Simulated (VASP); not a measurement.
A run of VASP 6.6.1:

POSCAR

```
MgSe
1.0
   -0.0237922198      2.9799755339      3.0037677537
    2.9799755339     -0.0237922198      3.0037677537
    2.9561833140      2.9561833140      0.0000000000
Mg Se
1 1
Direct
   -0.0013964986     -0.0013964986      0.0013964986
    0.2513964986      0.2513964986      0.2486035014
```

Contents of INCAR.step1:

```
SYSTEM = MgSe
PREC = Accurate
ENCUT = 660
ISMEAR = 0
SIGMA = 0.02
LREAL = .FALSE.
LASPH = .TRUE.
NELM = 120
NBANDS = 11
GGA = PE
ALGO = Normal
EDIFF = 1E-5
LWAVE = .TRUE.
LCHARG = .FALSE.
GGA_COMPAT = .FALSE.
```

File INCAR.step2:

```
SYSTEM = MgSe
PREC = Accurate
ENCUT = 660
EDIFF = 1E-6
ISMEAR = 0
SIGMA = 0.02
LREAL = .FALSE.
LASPH = .TRUE.
NELM = 120
ALGO = Normal
ISIF = 2
LWAVE = .FALSE.
LCHARG = .FALSE.
METAGGA = R2SCAN
LMIXTAU = .TRUE.
NBANDS = 11
ISTART = 1
GGA_COMPAT = .FALSE.
```

KPOINTS

```
regular mesh
0
G
  6 6 6
  0 0 0
```

Potentials or basis: VASP PAW PBE potentials, release 64 (Mg, Se).

Launch:

```sh
$ cat potpaw_PBE.64/Mg/POTCAR potpaw_PBE.64/Se/POTCAR > POTCAR
$ cp INCAR.step1 INCAR
$ mpirun -np 1 vasp_std > vasp.out
$ cp INCAR.step2 INCAR
$ mpirun -np 1 vasp_std > vasp.out
```

Hardware: 1 thread of Intel Xeon 8259CL, on a shared host.

Problem. Estimate the wall time of this run.

Solution. It took 2.9 min on 1 thread of Intel Xeon 8259CL (shared host), peak memory 0.24 GiB. Counts: k points 46.
